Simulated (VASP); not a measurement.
Set up this calculation in VASP 6.6.1, as the native input.

```yaml
Task: single point
Functional: PBE
Potentials_or_basis: VASP PAW PBE potentials, release 64 (C, W_sv)
Cutoff: 520 eV
k_mesh: 20 × 20 × 20
Occupations: gaussian, width 0.1 eV
Spin: no spin polarisation
Dipole_correction: no
Further_INCAR_settings: ALGO = Normal; EDIFF = 1e-06; NBANDS = 18
```

The structure of WC2 lies in POSCAR:

```
WC2
1.0
   -1.5200488817      1.5200488817      3.0028668730
    1.5200488817     -1.5200488817      3.0028668730
    1.5200488817      1.5200488817     -3.0028668730
C W
2 1
Direct
    0.3795120466      0.3795120466      0.0000000000
    0.6204879534      0.6204879534      0.0000000000
    0.0000000000      0.0000000000      0.0000000000
```

One way to write it, as run:

INCAR

```
PREC = Accurate
ENCUT = 520
EDIFF = 1E-6
ISMEAR = 0
SIGMA = 0.1
LREAL = False
LASPH = True
NELM = 80
ALGO = Normal
ISIF = 2
LWAVE = False
LCHARG = False
GGA = PE
NBANDS = 18
```

KPOINTS

```
regular mesh
0
Gamma
  20 20 20
```

Potentials or basis: VASP PAW PBE potentials, release 64 (C, W_sv).

Command:

```sh
$ cat potpaw_PBE.64/C/POTCAR potpaw_PBE.64/W_sv/POTCAR > POTCAR
$ mpirun -np 1 vasp_std > vasp.out
```

It gave:

The pressure is 1.2 GPa, the largest force is 0.099 eV/Å and the band gap on the k mesh is zero (bands 11 and 12 overlap by 3.76 eV).

Caveat: spin-orbit coupling is left out, which moves the levels of the heavy elements.

It took 5.7 min on 1 thread of Intel(R) Xeon(R) Platinum 8488C (Sapphire Rapids), with other jobs on the host, peak memory 0.41 GiB.
